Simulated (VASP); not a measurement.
# Cs3Sc2 (P4mm) in VASP: single point with PBE

Aim: the single point of Cs3Sc2 with PBE.

Everything below comes from runs of VASP 6.6.1. Logs are shortened: lines on timing, memory, paths and dates and some standing lists are left out, and cuts for length are marked.

### Step 1. The cell of the first run

It takes space group P4mm (No. 99, tetragonal). Conventional cell: a = 4.990 Å, b = 4.990 Å, c = 11.300 Å, α = 90.00°, β = 90.00°, γ = 90.00°. Cs (site symmetry 4mm) has 5 Sc at 3.66 to 4.84 Å and 8 Cs at 4.99 to 5.09 Å within 5.1 Å. Within 4.6 Å of Cs (site symmetry 2mm) lie 4 Cs at 3.53 Å and 4 Sc at 4.06 to 4.33 Å. Sc (site symmetry 4mm) has 8 Sc at 3.55 to 4.99 Å and 8 Cs at 4.33 to 4.84 Å within 5.0 Å. Within 4.7 Å of Sc (site symmetry 4mm) lie 4 Sc at 3.55 Å and 5 Cs at 3.66 to 4.06 Å.

The cell was generated, and may not be a known phase.

### Step 2. Single point, PBE

INCAR reads:

```
PREC = Accurate
ENCUT = 500
EDIFF = 1E-6
ISMEAR = 0
SIGMA = 0.2
LREAL = F
LASPH = T
NELM = 120
ALGO = Normal
ISIF = 2
LWAVE = F
LCHARG = T
GGA = PE
LELF = T
LVHAR = T
NBANDS = 32
GGA_COMPAT = F
```

KPOINTS reads:

```
regular mesh
0
Gamma
  3 3 2
```

POSCAR reads:

```
Cs3Sc2
1.0
    4.9904106906      0.0000000000      0.0000000000
    0.0000000000      4.9904106906      0.0000000000
    0.0000000000      0.0000000000     11.3003966538
Cs Sc
3 2
Direct
    0.0000000000      0.0000000000      0.8734195052
    0.5000000000      0.0000000000      0.2663794236
    0.0000000000      0.5000000000      0.2663794236
    0.5000000000      0.5000000000      0.5796644706
    0.0000000000      0.0000000000      0.5493522771
```

Potentials or basis: VASP PAW PBE potentials, release 64 (Cs_sv, Sc_sv).

Command:

```bash
$ cat potpaw_PBE.64/Cs_sv/POTCAR potpaw_PBE.64/Sc_sv/POTCAR > POTCAR
$ mpirun -np 1 vasp_std > vasp.out
```

OUTCAR:

```text
PREC = Accurate
   ENCUT = 500
   EDIFF = 1E-6
   ISMEAR = 0
   LREAL = F
   LASPH = T
   NELM = 120
   ISIF = 2
   GGA = PE

 ion  position               nearest neighbor table
   1  0.000  0.000  0.873-
   2  0.500  0.000  0.266-
   3  0.000  0.500  0.266-
   4  0.500  0.500  0.580-
   5  0.000  0.000  0.549-

  LATTYP: Found a simple tetragonal cell.
 ALAT       =     4.9904106906
 C/A-ratio  =     2.2644221797

  Lattice vectors:

 A1 = (   4.9904106906,   0.0000000000,   0.0000000000)
 A2 = (   0.0000000000,   4.9904106906,   0.0000000000)
 A3 = (   0.0000000000,   0.0000000000,  11.3003966538)

Analysis of symmetry for initial positions (statically):
=====================================================================
 Subroutine PRICEL returns:
 Original cell was already a primitive cell.

 Routine SETGRP: Setting up the symmetry group for a
 simple tetragonal supercell.

 Subroutine GETGRP returns: Found  8 space group operations
 (whereof  8 operations were pure point group operations)
 out of a pool of 16 trial point group operations.

The static configuration has the point symmetry C_4v.

Analysis of symmetry for dynamics (positions and initial velocities):
=====================================================================
 Subroutine PRICEL returns:
 Original cell was already a primitive cell.

 Routine SETGRP: Setting up the symmetry group for a
 simple tetragonal supercell.

 Subroutine GETGRP returns: Found  8 space group operations
 (whereof  8 operations were pure point group operations)
 out of a pool of 16 trial point group operations.

The dynamic configuration has the point symmetry C_4v.

 Subroutine INISYM returns: Found  8 space group operations
 (whereof  8 operations are pure point group operations),
 and found     1 'primitive' translations

----------------------------------------------------------------------------------------

                                     Primitive cell

  volume of cell :     281.4273

  direct lattice vectors                    reciprocal lattice vectors
     4.990410691  0.000000000  0.000000000     0.200384309  0.000000000  0.000000000
     0.000000000  4.990410691  0.000000000     0.000000000  0.200384309  0.000000000
     0.000000000  0.000000000 11.300396654     0.000000000  0.000000000  0.088492469

  length of vectors
     4.990410691  4.990410691 11.300396654     0.200384309  0.200384309  0.088492469

  position of ions in fractional coordinates (direct lattice)
     0.000000000  0.000000000  0.873419505
     0.500000000  0.000000000  0.266379424
     0.000000000  0.500000000  0.266379424
     0.500000000  0.500000000  0.579664471
     0.000000000  0.000000000  0.549352277

  ion indices of the primitive-cell ions
   primitive index   ion index
                 1           1
                 2           2
                 3           3
                 4           4
                 5           5

----------------------------------------------------------------------------------------

 KPOINTS: regular mesh

Automatic generation of k-mesh.
 Grid dimensions read from file:
 generate k-points for:    3    3    2

 Generating k-lattice:

  Cartesian coordinates                     Fractional coordinates (reciprocal lattice)
     0.066794770  0.000000000  0.000000000     0.333333333  0.000000000  0.000000000
     0.000000000  0.066794770  0.000000000     0.000000000  0.333333333  0.000000000
     0.000000000  0.000000000  0.044246234     0.000000000  0.000000000  0.500000000

  Length of vectors
     0.066794770  0.066794770  0.044246234

  Shift w.r.t. Gamma in fractional coordinates (k-lattice)
     0.000000000  0.000000000  0.000000000

 Subroutine IBZKPT returns following result:
 ===========================================

 Found      6 irreducible k-points:

 Following reciprocal coordinates:
            Coordinates               Weight
  0.000000  0.000000  0.000000      1.000000
  0.333333  0.000000  0.000000      4.000000
  0.333333  0.333333  0.000000      4.000000
  0.000000  0.000000  0.500000      1.000000
  0.333333  0.000000  0.500000      4.000000
  0.333333  0.333333  0.500000      4.000000
   k-points           NKPTS =      6   k-points in BZ     NKDIM =      6   number of bands    NBANDS=     32
   number of dos      NEDOS =    301   number of ions     NIONS =      5
   total plane-waves  NPLWV = 108864
   dimension x,y,z NGX =    36 NGY =   36 NGZ =   84
   dimension x,y,z NGXF=    72 NGYF=   72 NGZF=  168
   ions per type =               3   2
   NGX,Y,Z   is equivalent  to a cutoff of  11.99, 11.99, 12.36 a.u.
   NGXF,Y,Z  is equivalent  to a cutoff of  23.99, 23.99, 24.72 a.u.
 SYSTEM =  unknown system
   PREC   = accura    normal or accurate (medium, high low for compatibility)
   ISTART =      0    job   : 0-new  1-cont  2-samecut
   ICHARG =      2    charge: 1-file 2-atom 10-const
   ISPIN  =      1    spin polarized calculation?
   LNONCOLLINEAR =      F non collinear calculations
   LSORBIT =      F    spin-orbit coupling
   LASPH  =      T    aspherical Exc in radial PAW
   ENCUT  =  500.0 eV  36.75 Ry    6.06 a.u.   9.10  9.10 20.60*2*pi/ulx,y,z
   NELM   =    120;   NELMIN=  2; NELMDL= -5     # of ELM steps
   EDIFF  = 0.1E-05   stopping-criterion for ELM
   LREAL  =      F    real-space projection
   EDIFFG = 0.1E-04   stopping-criterion for IOM
   NSW    =      0    number of steps for IOM
   IBRION =     -1    ionic relax: 0-MD 1-quasi-New 2-CG
   NFREE  =      0    steps in history (QN), initial steepest desc. (CG)
   ISIF   =      2    stress and relaxation
   ISYM   =      2    0-nonsym 1-usesym 2-fastsym
   POTIM  = 0.5000    time-step for ionic-motion
   TEBEG  =    0.0;   TEEND  =   0.0 temperature during run
   PSTRESS=    0.0 pullay stress
   NELECT =      49.0000    total number of electrons
   NUPDOWN=      -1.0000    fix difference up-down
   EMIN   =  10.00;   EMAX   =-10.00  energy-range for DOS
   EFERMI =   0.00;   METHOD = LEGACY
   ISMEAR =     0;   SIGMA  =   0.20  broadening in eV -4-tet -1-fermi 0-gaus
   EFERMI_NEDOS =   21; number of points for ismear=-14 and -15
   IALGO  =     38    algorithm
   IMIX   =      4    mixing-type and parameters
     AMIX     =   0.40;   BMIX     =  1.00
     AMIX_MAG =   1.60;   BMIX_MAG =  1.00
  volume/ion in A,a.u.               =      56.29       379.83
  Fermi-wavevector in a.u.,A,eV,Ry     =   0.914151  1.727496 11.370017  0.835673
  Thomas-Fermi vector in A             =   2.038745
   LORBIT       =      0    0 simple, 1 ext, 2 COOP (PROOUT), +10 PAW based schemes
   GGA     = PE    functional components
   LHFCALC =     F    Hartree Fock is set to
   AEXX    =    0.0000 exact exchange contribution
   IVDW    =     0    specifies the selected vdW correction
   LEPSILON=     F    determine dielectric tensor
   LRPA    =     F    only Hartree local field effects (RPA)
 non-spin polarized calculation
 Gauss-broadening in eV      SIGMA  =   0.20
  energy-cutoff  :      500.00
  volume of cell :      281.43
 maximum number of plane-waves:      7162
   NGX = 19   NGY = 19   NGZ = 41

 number of electron      48.9999982 magnetization

 Free energy of the ion-electron system (eV)
  ---------------------------------------------------
  ext. energy  EPLUGINS =         0.00000000
  ---------------------------------------------------
  free energy    TOTEN  =       -10.75107876 eV

  energy without entropy =      -10.46474793  energy(sigma->0) =      -10.60791335

 E-fermi :   1.7365     XC(G=0):  -7.1991

 val. band max:        1.7290111201   @ k =   0.3333   0.3333   0.5000
 cond. band min:       1.7365047522   @ k =   0.0000   0.0000   0.0000
 fundamental gap:      0.0074936320
 Fermi energy:         1.7364919600

 k-point     1 :       0.0000    0.0000    0.0000
  band No.  band energies     occupation
      1     -49.0091      2.00000
      2     -48.8177      2.00000
      3     -27.6953      2.00000
      4     -27.5517      2.00000
      5     -27.5517      2.00000
      6     -27.5073      2.00000
[... 24 lines left out ...]
     31       3.0153      0.00000
     32       3.1551      0.00000

 k-point     2 :       0.3333    0.0000    0.0000
  band No.  band energies     occupation
      1     -49.0089      2.00000
      2     -48.8179      2.00000
      3     -27.6951      2.00000
      4     -27.5477      2.00000
      5     -27.5461      2.00000
      6     -27.5068      2.00000
[... 24 lines left out ...]
     31       2.6390      0.00000
     32       2.9660      0.00000

 k-point     3 :       0.3333    0.3333    0.0000
  band No.  band energies     occupation
      1     -49.0088      2.00000
      2     -48.8179      2.00000
      3     -27.6949      2.00000
      4     -27.5550      2.00000
      5     -27.5487      2.00000
      6     -27.5071      2.00000
[... 24 lines left out ...]
     31       3.0574      0.00000
     32       3.2049      0.00000

 k-point     4 :       0.0000    0.0000    0.5000
  band No.  band energies     occupation
      1     -49.0091      2.00000
      2     -48.8177      2.00000
      3     -27.6953      2.00000
      4     -27.5517      2.00000
      5     -27.5517      2.00000
      6     -27.5073      2.00000
[... 24 lines left out ...]
     31       2.8079      0.00000
     32       3.1514      0.00000

 k-point     5 :       0.3333    0.0000    0.5000
  band No.  band energies     occupation
      1     -49.0089      2.00000
      2     -48.8179      2.00000
      3     -27.6951      2.00000
      4     -27.5477      2.00000
      5     -27.5461      2.00000
      6     -27.5068      2.00000
[... 24 lines left out ...]
     31       2.6415      0.00000
     32       3.0125      0.00000

 k-point     6 :       0.3333    0.3333    0.5000
  band No.  band energies     occupation
      1     -49.0088      2.00000
      2     -48.8179      2.00000
      3     -27.6949      2.00000
      4     -27.5550      2.00000
      5     -27.5487      2.00000
      6     -27.5071      2.00000
[... 24 lines left out ...]
     31       2.8771      0.00000
     32       3.0617      0.00000

------------------------ aborting loop because EDIFF is reached ----------------------------------------

  FORCE on cell =-STRESS in cart. coord.  units (eV):
  Direction    XX          YY          ZZ          XY          YZ          ZX
  --------------------------------------------------------------------------------------
  -------------------------------------------------------------------------------------
  Total        0.1087258      0.1087258      0.8908523      0.0000000      0.0000000      0.0000000
  in kB        0.6189804      0.6189804      5.0716590      0.0000000      0.0000000      0.0000000
  external PRESSURE =       2.1032066 kB  Pullay stress =       0.0000000 kB

 VOLUME and BASIS-vectors are now :
 -----------------------------------------------------------------------------
  energy-cutoff  :      500.00
  volume of cell :      281.43
      direct lattice vectors                 reciprocal lattice vectors
     4.990410691  0.000000000  0.000000000     0.200384309  0.000000000  0.000000000
     0.000000000  4.990410691  0.000000000     0.000000000  0.200384309  0.000000000
     0.000000000  0.000000000 11.300396654     0.000000000  0.000000000  0.088492469

 POSITION                                       TOTAL-FORCE (eV/Angst)
 -----------------------------------------------------------------------------------
      0.00000      0.00000      9.86999         0.000000     -0.000000      0.002841
      2.49521      0.00000      3.01019        -0.000000     -0.000000      0.022589
      0.00000      2.49521      3.01019        -0.000000     -0.000000      0.022589
      2.49521      2.49521      6.55044        -0.000000      0.000000     -0.005975
      0.00000      0.00000      6.20790        -0.000000     -0.000000     -0.042043
 -----------------------------------------------------------------------------------
    total drift:                                0.000000      0.000000     -0.001142

  FREE ENERGIE OF THE ION-ELECTRON SYSTEM (eV)
  ---------------------------------------------------
  free  energy   TOTEN  =       -10.7510787618 eV

  energy  without entropy=      -10.4647479313  energy(sigma->0) =      -10.60791335
```

Wall time 1.8 min (1 thread of Intel Xeon (Emerald Rapids), shared host); peak memory 0.32 GiB.

What came out:

```yaml
Free_energy: -10.7511 eV
Pressure: 0.2 GPa
Largest_force: 0.042 eV/Å
Band_gap_on_the_k_mesh: zero (an odd number of electrons rules out a gap without spin polarisation)
```

Forces in eV/Å, atoms in the order of the input:
```
Cs   0.000  0.000  0.003
Cs   0.000  0.000  0.023
Cs   0.000  0.000  0.023
Sc   0.000  0.000 -0.006
Sc   0.000  0.000 -0.042
```

Stress tensor (GPa, compression positive):
```
0.06 0.00 0.00
0.00 0.06 0.00
0.00 0.00 0.51
```

Levels at points of the mesh, in eV from the Fermi level:
| k point | band 21 | band 22 | band 23 | band 24 | band 25 | band 26 | band 27 | band 28 | band 29 | band 30 |
| --- | --- | --- | --- | --- | --- | --- | --- | --- | --- | --- |
| (0.00, 0.00, 0.00) | -3.15 | -1.04 | -0.87 | -0.56 | -0.45 | 0.00 | 0.28 | 0.28 | 0.58 | 0.96 |
| (0.00, 0.00, 0.50) | -3.07 | -1.40 | -0.96 | -0.44 | -0.22 | 0.00 | 0.26 | 0.26 | 0.84 | 0.98 |

Caveat: the k points lie up to 0.42 Å⁻¹ apart, too coarse for converged energies and pressures of a metal; spin-orbit coupling is left out, which moves the levels of the heavy elements.
